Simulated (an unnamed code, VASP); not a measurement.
## One calculation of Ti3Al, two programs

```xyz
4
Lattice="0.0000 3.2304 3.2304 3.2304 0.0000 3.2304 3.2304 3.2304 0.0000" Properties=species:S:1:pos:R:3 pbc="T T T"
Ti    4.8455    4.8455    4.8455
Ti    1.6152    1.6152    1.6152
Ti    0.0000    0.0000    0.0000
Al    3.2304    3.2304    3.2304
```

Alike in both runs: functional r2SCAN; k mesh 12 × 12 × 12; occupations gaussian, width 0.1 eV; collinear spin.

The unnamed code relaxed the structure, and its values are those at the end. VASP's run is a single point on that final structure, the one shown.

|  | VASP | unnamed code |
| --- | --- | --- |
| version | VASP 6.6.1 | unnamed code |
| potentials or method | VASP PAW PBE potentials, release 64 (Ti_sv, Al) | scalar-relativistic, plane waves, PAW |
| plane-wave cutoff (eV) | 520 | 500 |
| valence electrons in the cell | 39 | 39 |

The unnamed code gave:

| Item | Value |
| --- | --- |
| gap on the k mesh at the Fermi level (eV) | none |
| pressure (GPa) | 0.0 |
| net moment per atom (μB) | 0.61 |
| size of the moment on the site where the two differ most (μB) | 0.06 |

Task: Estimate VASP's values.

Result: gap on the k mesh at the Fermi level (eV): none; pressure (GPa): 0.3; net moment per atom (μB): 0.61; size of the moment on the site where the two differ most (μB): 0.04.

VASP's potentials were made for PBE, not for r2SCAN. Site moments also hang on the region over which each program counts them. A gap of «none» marks a metal or a gap that the smearing closes. The functional is the same, so the differences come from potentials, cutoffs and numerics.

Run times:

|  | unnamed code | VASP |
| --- | --- | --- |
| wall time | 97 s | not given |
| run on | 2 threads | 1 core |
| processor | Intel Xeon Platinum 8259CL (Skylake/Cascade Lake) | Intel Xeon 8259CL |
| launch command | `dft run input.yaml --threads 2 --pin off --max-ram 5120MiB --backend cpu --events-out ev --progress --plain --runs-dir out` | `mpirun -np 1 vasp_std > vasp.out` |

Each run was timed once on a shared host, so it is rough. The unnamed code's time covers its whole relaxation, of 4 steps. The unnamed code was a development build.
